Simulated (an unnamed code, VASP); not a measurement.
## Ta2Bi2O: VASP beside the unnamed code

INCAR

```
PREC     = Accurate       # precision mode
ENCUT    = 600            # plane-wave cutoff, eV
EDIFF    = 1E-6           # SCF threshold, eV
ISMEAR   = 0              # smearing method
SIGMA    = 0.15           # smearing width, eV
LREAL    = F              # projectors in reciprocal space
LASPH    = T              # aspherical terms in the spheres
NELM     = 80             # most SCF steps
ALGO     = Normal         # electronic algorithm
ISIF     = 3              # what is computed and relaxed
LWAVE    = F              # write WAVECAR
LCHARG   = F              # write CHGCAR
GGA      = PE             # functional
IBRION   = 2              # ionic algorithm
NSW      = 36             # ionic steps
EDIFFG   = -0.08          # ionic threshold
```

Contents of KPOINTS:

```
Automatic mesh
0
Gamma
  3 3 2
```

POSCAR

```
Ta2Bi2O
1.0
    3.8335926300      0.0000000000      0.0000000000
    0.0000000000      3.8335926300      0.0000000000
    0.0000000000      0.0000000000      8.1460023100
Ta Bi O
2 2 1
Direct
    0.0000000000      0.0000000000      0.7673779200
    0.0000000000      0.0000000000      0.2326220800
    0.5000000000      0.5000000000      0.5000000000
    0.0000000000      0.0000000000      0.5000000000
    0.5000000000      0.5000000000      0.0000000000
```

Input for the unnamed code:

```yaml
crystal:
  lattice:
    - [3.83359263, 0.0, 0.0]
    - [0.0, 3.83359263, 0.0]
    - [0.0, 0.0, 8.14600231]
  atoms:
    - { symbol: Ta, position: [0.0, 0.0, 0.76737792] }
    - { symbol: Ta, position: [0.0, 0.0, 0.23262208] }
    - { symbol: Bi, position: [0.5, 0.5, 0.5] }
    - { symbol: Bi, position: [0.0, 0.0, 0.5] }
    - { symbol: O, position: [0.5, 0.5, 0.0] }
basis:
  ecutwfc: 420
kpoints:
  mp_grid: { grid: [3, 3, 2] }
hamiltonian:
  xc: pbe
scf:
  occupations: { method: gaussian, width: 0.15 }
  lower_state_search: "off"
output:
  forces: true
  stress: true
  eigenvalues: true
relax:
  adjacent_minimum: "off"
  f_tol: 0.08
  max_steps: 16
  cell: { stress_tol: 0.8 }
```

Alike in both runs: task relaxation of cell and atoms; functional PBE; k mesh 3 × 3 × 2; occupations gaussian, width 0.15 eV; no spin polarisation.

|  | VASP | unnamed code |
| --- | --- | --- |
| version | VASP 6.6.1 | unnamed code |
| potentials or method | VASP PAW PBE potentials, release 64 (Ta_pv, Bi_d, O) | scalar-relativistic, plane waves, PAW |
| plane-wave cutoff (eV) | 600 | 420 |
| valence electrons in the cell | 58 | 62 |

|  | VASP | unnamed code | unnamed code less VASP |
| --- | --- | --- | --- |
| gap on the k mesh at the Fermi level, each at its own relaxed structure (eV) | none | none | - |
| relaxed volume (Å³/atom) | 27.80 | 27.56 | -0.235 |
| relaxed length of the cell vector where the two differ most in proportion (Å) | 8.135 | 8.110 | -0.0246 |

A gap of «none» marks a metal or a gap that the smearing closes. VASP's potentials hold 58 valence electrons a cell and the unnamed code's 62, so a difference there can come from the potentials and not from the codes.

The k mesh is coarse, so the values compare programs but aren't converged. Spin-orbit coupling is off throughout. Noted on VASP's run: the volume moved by over 15 %.

Time and hardware:

|  | VASP | unnamed code |
| --- | --- | --- |
| wall time | not given | 25 s |
| run on | 1 core | 1 thread |
| processor | Intel Xeon Platinum 8488C (Sapphire Rapids) | Intel Xeon at 2.7 GHz |
| launch command | `mpirun -np 1 vasp_std > vasp.out` | `dft run input.yaml --threads 1 --pin off --max-ram 2560MiB --backend cpu --events-out ev --progress --plain --runs-dir out` |

Each time is that of a single run on a shared host, so it is rough. The unnamed code's time covers its whole relaxation, of 10 steps. The unnamed code was a development build. These times show the scale of the cost.
